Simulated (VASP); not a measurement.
# Mg27HO26 (a cell with a defect) in VASP: a series of runs

Runs on Mg27HO26 (a cell with a defect). Level: PBE. Tasks: relaxation of the atoms.

Everything below comes from runs of VASP 6.6.1. Logs are shortened: lines on timing, memory, paths and dates and some standing lists are left out, and cuts for length are marked.

## 1. The cell of the first run

The cell holds a defect, 54 atoms: a = 9.025 Å, b = 9.025 Å, c = 9.025 Å, α = 60.00°, β = 60.00°, γ = 60.00°.

## 2. Relaxation of the atoms, PBE

INCAR reads:

```
SYSTEM = Mg27HO26
  PREC = Accurate
  ENCUT = 520
  EDIFF = 1E-7
  ISMEAR = 0
  SIGMA = 0.01
  LREAL = Auto
  LASPH = .True.
  NELM = 120
  ALGO = Normal
  ISIF = 2
  LWAVE = .False.
  LCHARG = .False.
  GGA = PE
  IBRION = 2
  NSW = 100
  EDIFFG = -0.03
  NELECT = 212.0
  GGA_COMPAT = .False.
  NELMIN = 4
  ISYM = -1
```

KPOINTS reads:

```
explicit points
1
Reciprocal
  0.25000000   0.25000000   0.25000000 1
```

POSCAR reads:

```
Mg27HO26
1.0
    0.0000000000      6.3815718500      6.3815718500
    6.3815718500      0.0000000000      6.3815718500
    6.3815718500      6.3815718500      0.0000000000
Mg O H
27 26 1
Direct
    0.0000000000      0.0000000000      0.0000000000
    0.0000000000      0.0000000000      0.3333333300
    0.0000000000      0.0000000000      0.6666666700
    0.0000000000      0.3333333300      0.0000000000
    0.0000000000      0.3333333300      0.3333333300
    0.0000000000      0.3333333300      0.6666666700
    0.0000000000      0.6666666700      0.0000000000
    0.0000000000      0.6666666700      0.3333333300
    0.0000000000      0.6666666700      0.6666666700
    0.3333333300      0.0000000000      0.0000000000
    0.3333333300      0.0000000000      0.3333333300
    0.3333333300      0.0000000000      0.6666666700
    0.3333333300      0.3333333300      0.0000000000
    0.3333333300      0.3333333300      0.3333333300
    0.3333333300      0.3333333300      0.6666666700
    0.3333333300      0.6666666700      0.0000000000
    0.3333333300      0.6666666700      0.3333333300
    0.3333333300      0.6666666700      0.6666666700
    0.6666666700      0.0000000000      0.0000000000
    0.6666666700      0.0000000000      0.3333333300
    0.6666666700      0.0000000000      0.6666666700
    0.6666666700      0.3333333300      0.0000000000
    0.6666666700      0.3333333300      0.3333333300
    0.6666666700      0.3333333300      0.6666666700
    0.6666666700      0.6666666700      0.0000000000
    0.6666666700      0.6666666700      0.3333333300
    0.6666666700      0.6666666700      0.6666666700
    0.1666666700      0.1666666700      0.1666666700
    0.1666666700      0.1666666700      0.5000000000
    0.1666666700      0.1666666700      0.8333333300
    0.1666666700      0.5000000000      0.1666666700
    0.1666666700      0.5000000000      0.5000000000
    0.1666666700      0.5000000000      0.8333333300
    0.1666666700      0.8333333300      0.1666666700
    0.1666666700      0.8333333300      0.5000000000
    0.1666666700      0.8333333300      0.8333333300
    0.5000000000      0.1666666700      0.1666666700
    0.5000000000      0.1666666700      0.5000000000
    0.5000000000      0.1666666700      0.8333333300
    0.5000000000      0.5000000000      0.1666666700
    0.5000000000      0.5000000000      0.8333333300
    0.5000000000      0.8333333300      0.1666666700
    0.5000000000      0.8333333300      0.5000000000
    0.5000000000      0.8333333300      0.8333333300
    0.8333333300      0.1666666700      0.1666666700
    0.8333333300      0.1666666700      0.5000000000
    0.8333333300      0.1666666700      0.8333333300
    0.8333333300      0.5000000000      0.1666666700
    0.8333333300      0.5000000000      0.5000000000
    0.8333333300      0.5000000000      0.8333333300
    0.8333333300      0.8333333300      0.1666666700
    0.8333333300      0.8333333300      0.5000000000
    0.8333333300      0.8333333300      0.8333333300
    0.5000000000      0.5000000000      0.5000000000
```

Potentials or basis: VASP PAW PBE potentials, release 64 (Mg, O, H).

Started as:

```bash
> cat potpaw_PBE.64/Mg/POTCAR potpaw_PBE.64/O/POTCAR potpaw_PBE.64/H/POTCAR > POTCAR
> mpirun -np 1 vasp_std > vasp.out
```

OUTCAR:

```text
SYSTEM = Mg27HO26
   PREC = Accurate
   ENCUT = 520
   EDIFF = 1E-7
   ISMEAR = 0
   LREAL = Auto
   LASPH = .True.
   NELM = 120
   ISIF = 2
   GGA = PE
   IBRION = 2
   NSW = 100
   EDIFFG = -0.03
   NELECT = 212.0
   NELMIN = 4
   ISYM = -1

 ion  position               nearest neighbor table
   1  0.000  0.000  0.000-  30 2.13  34 2.13  36 2.13  45 2.13  47 2.13  51 2.13  10 3.01  12 3.01
                            16 3.01  19 3.01  20 3.01  22 3.01   2 3.01   3 3.01   4 3.01   6 3.01
   2  0.000  0.000  0.333-  34 2.13  45 2.13  35 2.13  46 2.13  52 2.13  28 2.13  17 3.01  20 3.01
                            23 3.01   1 3.01   4 3.01   5 3.01   8 3.01  10 3.01  11 3.01  21 3.01
   3  0.000  0.000  0.667-  36 2.13  47 2.13  29 2.13  46 2.13  35 2.13  53 2.13  19 3.01  21 3.01
                            24 3.01   1 3.01   6 3.01   7 3.01   9 3.01  12 3.01  18 3.01  11 3.01
   4  0.000  0.333  0.000-  30 2.13  45 2.13  33 2.13  48 2.13  50 2.13  28 2.13  15 3.01  22 3.01
                            23 3.01   1 3.01   2 3.01   5 3.01   6 3.01  10 3.01  13 3.01  25 3.01
   5  0.000  0.333  0.333-  28 2.13  46 2.13  48 2.13  49 2.13  31 2.13  29 2.13   2 3.01   4 3.01
                            11 3.01  13 3.01  14 3.01  23 3.01  26 3.01   7 3.01  24 3.01   3 3.01
   6  0.000  0.333  0.667-  29 2.13  30 2.13  47 2.13  50 2.13  49 2.13  32 2.13  24 3.01   1 3.01
                             3 3.01   4 3.01  12 3.01  15 3.01  22 3.01  27 3.01  14 3.01   5 3.01
   7  0.000  0.667  0.000-  36 2.13  51 2.13  31 2.13  48 2.13  33 2.13  53 2.13  19 3.01  25 3.01
                            26 3.01   1 3.01   3 3.01   8 3.01   9 3.01  16 3.01  18 3.01  13 3.01
   8  0.000  0.667  0.333-  31 2.13  34 2.13  51 2.13  52 2.13  32 2.13  49 2.13  26 3.01   1 3.01
                             2 3.01   7 3.01  16 3.01  17 3.01  20 3.01  14 3.01  27 3.01   6 3.01
   9  0.000  0.667  0.667-  53 2.13  35 2.13  33 2.13  32 2.13  52 2.13  50 2.13   3 3.01   7 3.01
                            18 3.01  21 3.01  25 3.01  27 3.01  15 3.01   4 3.01  17 3.01   2 3.01
  10  0.333  0.000  0.000-  30 2.13  34 2.13  39 2.13  42 2.13  44 2.13  28 2.13  15 3.01  16 3.01
                            17 3.01   1 3.01   2 3.01   4 3.01  11 3.01  12 3.01  13 3.01  25 3.01
  11  0.333  0.000  0.333-  28 2.13  35 2.13  42 2.13  43 2.13  29 2.13  37 2.13   2 3.01   5 3.01
                            10 3.01  13 3.01  14 3.01  17 3.01  26 3.01  18 3.01  19 3.01   3 3.01
[... 57 lines left out ...]
  53  0.833  0.833  0.833-   9 2.13  21 2.13  25 2.13  19 2.13   7 2.13   3 2.13
  54  0.500  0.500  0.500-  15 2.13  17 2.13  18 2.13  23 2.13  24 2.13  26 2.13

IMPORTANT INFORMATION: All symmetrisations will be switched off!
NOSYMM: (Re-)initialisation of all symmetry stuff for point group C_1.

----------------------------------------------------------------------------------------

                                     Primitive cell

  volume of cell :     519.7721

  direct lattice vectors                    reciprocal lattice vectors
     0.000000000  6.381571850  6.381571850    -0.078350603  0.078350603  0.078350603
     6.381571850  0.000000000  6.381571850     0.078350603 -0.078350603  0.078350603
     6.381571850  6.381571850  0.000000000     0.078350603  0.078350603 -0.078350603

  length of vectors
     9.024905460  9.024905460  9.024905460     0.135707225  0.135707225  0.135707225

  position of ions in fractional coordinates (direct lattice)
     0.000000000  0.000000000  0.000000000
     0.000000000  0.000000000  0.333333330
     0.000000000  0.000000000  0.666666670
     0.000000000  0.333333330  0.000000000
     0.000000000  0.333333330  0.333333330
     0.000000000  0.333333330  0.666666670
[... 46 lines left out ...]
     0.833333330  0.833333330  0.833333330
     0.500000000  0.500000000  0.500000000

  ion indices of the primitive-cell ions
   primitive index   ion index
                 1           1
                 2           2
                 3           3
                 4           4
[... 45 lines left out ...]
   PSTRESS=    0.0 pullay stress
   NELECT =     212.0000    total number of electrons
   NUPDOWN=      -1.0000    fix difference up-down
   EMIN   =  10.00;   EMAX   =-10.00  energy-range for DOS
   EFERMI =   0.00;   METHOD = LEGACY
   ISMEAR =     0;   SIGMA  =   0.01  broadening in eV -4-tet -1-fermi 0-gaus
   EFERMI_NEDOS =   21; number of points for ismear=-14 and -15
   IALGO  =     38    algorithm
   IMIX   =      4    mixing-type and parameters
     AMIX     =   0.40;   BMIX     =  1.00
     AMIX_MAG =   1.60;   BMIX_MAG =  1.00
  volume/ion in A,a.u.               =       9.63        64.96
  Fermi-wavevector in a.u.,A,eV,Ry     =   1.214085  2.294288 20.055023  1.474003
  Thomas-Fermi vector in A             =   2.349516
   LORBIT       =      0    0 simple, 1 ext, 2 COOP (PROOUT), +10 PAW based schemes
   GGA     = PE    functional components
   LHFCALC =     F    Hartree Fock is set to
   AEXX    =    0.0000 exact exchange contribution
   IVDW    =     0    specifies the selected vdW correction
   LEPSILON=     F    determine dielectric tensor
   LRPA    =     F    only Hartree local field effects (RPA)
 conjugate gradient relaxation of ions
 non-spin polarized calculation
 Gauss-broadening in eV      SIGMA  =   0.01
  energy-cutoff  :      520.00
  volume of cell :      519.77
 maximum number of plane-waves:     13962
 NGX is ok and might be reduce to    70

--------------------------------------- Ionic step        1  -------------------------------------------

 number of electron     212.0000005 magnetization

 Free energy of the ion-electron system (eV)
  ---------------------------------------------------
  ext. energy  EPLUGINS =         0.00000000
  ---------------------------------------------------
  free energy    TOTEN  =      -303.37704315 eV

  energy without entropy =     -303.37704315  energy(sigma->0) =     -303.37704315

------------------------ aborting loop because EDIFF is reached ----------------------------------------

  FORCE on cell =-STRESS in cart. coord.  units (eV):
  Direction    XX          YY          ZZ          XY          YZ          ZX
  --------------------------------------------------------------------------------------
  -------------------------------------------------------------------------------------
  Total       21.2396006     21.2395912     21.2396026     -0.0212544     -0.0212569     -0.0212494
  in kB       65.4702413     65.4702125     65.4702476     -0.0655157     -0.0655237     -0.0655006
  external PRESSURE =      65.4702338 kB  Pullay stress =       0.0000000 kB
[... 425 lines left out ...]
  energy  without entropy=     -303.8452028950  energy(sigma->0) =     -303.84520290

--------------------------------------- Ionic step        6  -------------------------------------------

 number of electron     211.9999958 magnetization

 Free energy of the ion-electron system (eV)
  ---------------------------------------------------
  ext. energy  EPLUGINS =         0.00000000
  ---------------------------------------------------
  free energy    TOTEN  =      -303.84796404 eV

  energy without entropy =     -303.84796404  energy(sigma->0) =     -303.84796404

 E-fermi :   7.9219     XC(G=0): -10.9309

 val. band max:        7.8542786216   @ k =   0.2500   0.2500   0.2500
 cond. band min:       9.0334642595   @ k =   0.2500   0.2500   0.2500
 fundamental gap:      1.1791856379
 Fermi energy:         7.9219204733

 k-point     1 :       0.2500    0.2500    0.2500
  band No.  band energies     occupation
      1     -14.0938      2.00000
      2     -13.6215      2.00000
      3     -13.4087      2.00000
      4     -13.4087      2.00000
      5     -13.3358      2.00000
      6     -13.2878      2.00000
[... 110 lines left out ...]
    117      11.3866      0.00000
    118      11.6449      0.00000
 [bands above 118 left out]

------------------------ aborting loop because EDIFF is reached ----------------------------------------

  FORCE on cell =-STRESS in cart. coord.  units (eV):
  Direction    XX          YY          ZZ          XY          YZ          ZX
  --------------------------------------------------------------------------------------
  -------------------------------------------------------------------------------------
  Total       23.5790679     23.5790656     23.5790691     -0.7093421     -0.7093434     -0.7093432
  in kB       72.6815583     72.6815513     72.6815618     -2.1865195     -2.1865234     -2.1865229
  external PRESSURE =      72.6815571 kB  Pullay stress =       0.0000000 kB
[... 69 lines left out ...]
  FREE ENERGIE OF THE ION-ELECTRON SYSTEM (eV)
  ---------------------------------------------------
  free  energy   TOTEN  =      -303.8479640411 eV

  energy  without entropy=     -303.8479640411  energy(sigma->0) =     -303.84796404

 reached required accuracy - stopping structural energy minimisation
```

Wall time 24 min (1 thread of Intel Xeon Platinum 8559C (Emerald Rapids), shared host); peak memory 0.79 GiB.

What came out:

```
Free energy                  : -303.8480 eV
Energy gained by relaxing    : 8.7 meV/atom
Ionic steps                  : 6
Largest force after relaxing : 0.020 eV/Å
```

Forces in eV/Å, atoms in the order of the input:
```
Mg   0.000  0.000  0.000
Mg  -0.012 -0.012  0.002
Mg   0.012  0.012 -0.002
Mg  -0.012  0.002 -0.012
Mg   0.003 -0.003 -0.003
Mg   0.000  0.010 -0.010
Mg   0.012 -0.002  0.012
Mg   0.000 -0.010  0.010
Mg  -0.003  0.003  0.003
Mg   0.002 -0.012 -0.012
Mg  -0.003  0.003 -0.003
Mg   0.010  0.000 -0.010
Mg  -0.003 -0.003  0.003
Mg  -0.005 -0.005 -0.005
Mg   0.008  0.008 -0.008
Mg   0.010 -0.010  0.000
Mg   0.008 -0.008  0.008
Mg   0.008 -0.008 -0.008
Mg  -0.002  0.012  0.012
Mg  -0.010  0.000  0.010
Mg   0.003 -0.003  0.003
Mg  -0.010  0.010  0.000
Mg  -0.008  0.008  0.008
Mg  -0.008  0.008 -0.008
Mg   0.003  0.003 -0.003
Mg  -0.008 -0.008  0.008
Mg   0.005  0.005  0.005
O    0.001  0.001  0.001
O   -0.007 -0.007 -0.002
O    0.000  0.000  0.002
O   -0.007 -0.002 -0.007
O   -0.007  0.013  0.013
O    0.013  0.000 -0.013
O    0.000  0.002  0.000
O    0.013 -0.013  0.000
O   -0.002  0.000  0.000
O   -0.002 -0.007 -0.007
O    0.013 -0.007  0.013
O    0.000  0.013 -0.013
O    0.013  0.013 -0.007
O   -0.013 -0.013  0.007
O    0.000 -0.013  0.013
O   -0.013  0.007 -0.013
O    0.002  0.007  0.007
O    0.002  0.000  0.000
O   -0.013  0.013  0.000
O    0.000 -0.002  0.000
O   -0.013  0.000  0.013
O    0.007 -0.013 -0.013
O    0.007  0.002  0.007
O    0.000  0.000 -0.002
O    0.007  0.007  0.002
O   -0.001 -0.001 -0.001
H    0.000  0.000  0.000
```

The path:
| step | energy change (eV) | largest force (eV/Å) | pressure (GPa) |
| --- | --- | --- | --- |
| 1 | 0.0000 | 1.2989 | 6.55 |
| 2 | -0.4083 | 0.3597 | 7.08 |
| 3 | -0.4188 | 0.2608 | 7.18 |
| 4 | -0.4663 | 0.0935 | 7.26 |
| 5 | -0.4682 | 0.0658 | 7.28 |
| 6 | -0.4709 | 0.0196 | 7.27 |

Final structure:
```
Mg O H
1.0
     0.00000    6.38157    6.38157
     6.38157    0.00000    6.38157
     6.38157    6.38157    0.00000
Mg O H
27 26 1
Direct
  0.00000 0.00000 0.00000
  0.99994 0.99994 0.33289
  0.00006 0.00006 0.66711
  0.99994 0.33289 0.99994
  0.00061 0.33333 0.33333
  0.00000 0.33319 0.66681
  0.00006 0.66711 0.00006
  0.00000 0.66681 0.33319
  0.99939 0.66667 0.66667
  0.33289 0.99994 0.99994
  0.33333 0.00061 0.33333
  0.33319 0.00000 0.66681
  0.33333 0.33333 0.00061
  0.33323 0.33323 0.33323
  0.32622 0.32622 0.67274
  0.33319 0.66681 0.00000
  0.32622 0.67274 0.32622
  0.32726 0.67378 0.67378
  0.66711 0.00006 0.00006
  0.66681 0.00000 0.33319
  0.66667 0.99939 0.66667
  0.66681 0.33319 0.00000
  0.67274 0.32622 0.32622
  0.67378 0.32726 0.67378
  0.66667 0.66667 0.99939
  0.67378 0.67378 0.32726
  0.66677 0.66677 0.66677
  0.16651 0.16651 0.16651
  0.16620 0.16620 0.50044
  0.16584 0.16584 0.83436
  0.16620 0.50044 0.16620
  0.16972 0.50017 0.50017
  0.17061 0.50000 0.82939
  0.16584 0.83436 0.16584
  0.17061 0.82939 0.50000
  0.16564 0.83416 0.83416
  0.50044 0.16620 0.16620
  0.50017 0.16972 0.50017
  0.50000 0.17061 0.82939
  0.50017 0.50017 0.16972
  0.49983 0.49983 0.83028
  0.50000 0.82939 0.17061
  0.49983 0.83028 0.49983
  0.49956 0.83380 0.83380
  0.83436 0.16584 0.16584
  0.82939 0.17061 0.50000
  0.83416 0.16564 0.83416
  0.82939 0.50000 0.17061
  0.83028 0.49983 0.49983
  0.83380 0.49956 0.83380
  0.83416 0.83416 0.16564
  0.83380 0.83380 0.49956
  0.83349 0.83349 0.83349
  0.50000 0.50000 0.50000
```

Levels at points of the mesh, in eV from the Fermi level:
```tsv
k point	band 102	band 103	band 104	band 105	band 106	band 107	band 108	band 109	band 110	band 111
(0.25, 0.25, 0.25)	-5.35	-5.35	-5.09	-5.09	-0.07	1.11	1.36	1.36	2.15	2.56
```

Caveat: the cell carries a net charge on a neutralising background, which shifts energy and pressure; the cell is charged against a uniform background, so pressure and absolute levels hang on convention.

## 3. Relaxation of the atoms, PBE

INCAR reads:

```
  PREC = Accurate
  ENCUT = 520
  EDIFF = 1E-7
  ISMEAR = 0
  SIGMA = 0.01
  LREAL = Auto
  LASPH = True
  NELM = 120
  ALGO = Normal
  ISIF = 2
  LWAVE = False
  LCHARG = False
  GGA = PE
  IBRION = 2
  NSW = 100
  EDIFFG = -0.03
  NELECT = 210.0
  GGA_COMPAT = False
  NELMIN = 4
  ISYM = -1
```

KPOINTS is that of step 2.

POSCAR is that of step 2.

Potentials or basis: VASP PAW PBE potentials, release 64 (Mg, O, H).

Started as:

```bash
> cat potpaw_PBE.64/Mg/POTCAR potpaw_PBE.64/O/POTCAR potpaw_PBE.64/H/POTCAR > POTCAR
> mpirun -np 1 vasp_std > vasp.out
```

Run time: 20 min. Hardware: 1 thread of Intel Xeon Platinum 8559C (Emerald Rapids), shared host; peak memory 0.79 GiB.

The run converged. Its results:

```
Free energy                  : -319.6348 eV
Energy gained by relaxing    : 12.2 meV/atom
Ionic steps                  : 6
Largest force after relaxing : 0.017 eV/Å
```

Forces on the atoms (eV/Å):
```
Mg   0.000  0.000  0.000
Mg  -0.005 -0.005 -0.002
Mg   0.005  0.005  0.002
Mg  -0.005 -0.002 -0.005
Mg  -0.001  0.001  0.001
Mg   0.000  0.003 -0.003
Mg   0.005  0.002  0.005
Mg   0.000 -0.003  0.003
Mg   0.001 -0.001 -0.001
Mg  -0.002 -0.005 -0.005
Mg   0.001 -0.001  0.001
Mg   0.003  0.000 -0.003
Mg   0.001  0.001 -0.001
Mg  -0.002 -0.002 -0.002
Mg  -0.002 -0.002 -0.008
Mg   0.003 -0.003  0.000
Mg  -0.002 -0.008 -0.002
Mg   0.008  0.002  0.002
Mg   0.002  0.005  0.005
Mg  -0.003  0.000  0.003
Mg  -0.001  0.001 -0.001
Mg  -0.003  0.003  0.000
Mg  -0.008 -0.002 -0.002
Mg   0.002  0.008  0.002
Mg  -0.001 -0.001  0.001
Mg   0.002  0.002  0.008
Mg   0.002  0.002  0.002
O   -0.002 -0.002 -0.002
O    0.001  0.001 -0.002
O    0.000  0.000 -0.005
O    0.001 -0.002  0.001
O    0.001 -0.012 -0.012
O    0.012  0.000 -0.012
O    0.000 -0.005  0.000
O    0.012 -0.012  0.000
O    0.005  0.000  0.000
O   -0.002  0.001  0.001
O   -0.012  0.001 -0.012
O    0.000  0.012 -0.012
O   -0.012 -0.012  0.001
O    0.012  0.012 -0.001
O    0.000 -0.012  0.012
O    0.012 -0.001  0.012
O    0.002 -0.001 -0.001
O   -0.005  0.000  0.000
O   -0.012  0.012  0.000
O    0.000  0.005  0.000
O   -0.012  0.000  0.012
O   -0.001  0.012  0.012
O   -0.001  0.002 -0.001
O    0.000  0.000  0.005
O   -0.001 -0.001  0.002
O    0.002  0.002  0.002
H    0.000  0.000  0.000
```

The path:
| step | energy change (eV) | largest force (eV/Å) | pressure (GPa) |
| --- | --- | --- | --- |
| 1 | 0.0000 | 1.7942 | -2.96 |
| 2 | -0.5853 | 0.4612 | -2.57 |
| 3 | -0.5993 | 0.3558 | -2.65 |
| 4 | -0.6534 | 0.0801 | -2.63 |
| 5 | -0.6553 | 0.0563 | -2.63 |
| 6 | -0.6579 | 0.0166 | -2.61 |

Final structure:
```
Mg O H
1.0
     0.00000    6.38157    6.38157
     6.38157    0.00000    6.38157
     6.38157    6.38157    0.00000
Mg O H
27 26 1
Direct
  0.00000 0.00000 0.00000
  0.00000 0.00000 0.33288
  0.00000 0.00000 0.66712
  0.00000 0.33288 0.00000
  0.00044 0.33320 0.33320
  0.00000 0.33307 0.66693
  0.00000 0.66712 0.00000
  0.00000 0.66693 0.33307
  0.99956 0.66680 0.66680
  0.33288 0.00000 0.00000
  0.33320 0.00044 0.33320
  0.33307 0.00000 0.66693
  0.33320 0.33320 0.00044
  0.33319 0.33319 0.33319
  0.32575 0.32575 0.67409
  0.33307 0.66693 0.00000
  0.32575 0.67409 0.32575
  0.32591 0.67425 0.67425
  0.66712 0.00000 0.00000
  0.66693 0.00000 0.33307
  0.66680 0.99956 0.66680
  0.66693 0.33307 0.00000
  0.67409 0.32575 0.32575
  0.67425 0.32591 0.67425
  0.66680 0.66680 0.99956
  0.67425 0.67425 0.32591
  0.66681 0.66681 0.66681
  0.16651 0.16651 0.16651
  0.16651 0.16651 0.50047
  0.16580 0.16580 0.83419
  0.16651 0.50047 0.16651
  0.17002 0.50000 0.50000
  0.17000 0.50000 0.83000
  0.16580 0.83419 0.16580
  0.17000 0.83000 0.50000
  0.16581 0.83420 0.83420
  0.50047 0.16651 0.16651
  0.50000 0.17002 0.50000
  0.50000 0.17000 0.83000
  0.50000 0.50000 0.17002
  0.50000 0.50000 0.82998
  0.50000 0.83000 0.17000
  0.50000 0.82998 0.50000
  0.49953 0.83349 0.83349
  0.83419 0.16580 0.16580
  0.83000 0.17000 0.50000
  0.83420 0.16581 0.83420
  0.83000 0.50000 0.17000
  0.82998 0.50000 0.50000
  0.83349 0.49953 0.83349
  0.83420 0.83420 0.16581
  0.83349 0.83349 0.49953
  0.83349 0.83349 0.83349
  0.50000 0.50000 0.50000
```

Levels at points of the mesh, in eV from the Fermi level:
```csv
k point,band 103,band 104,band 105,band 106,band 107,band 108
"(0.25, 0.25, 0.25)",-0.31,-0.05,-0.05,5.03,6.22,6.43
```

Caveat: the cell carries a net charge on a neutralising background, which shifts energy and pressure; the cell is charged against a uniform background, so pressure and absolute levels hang on convention.
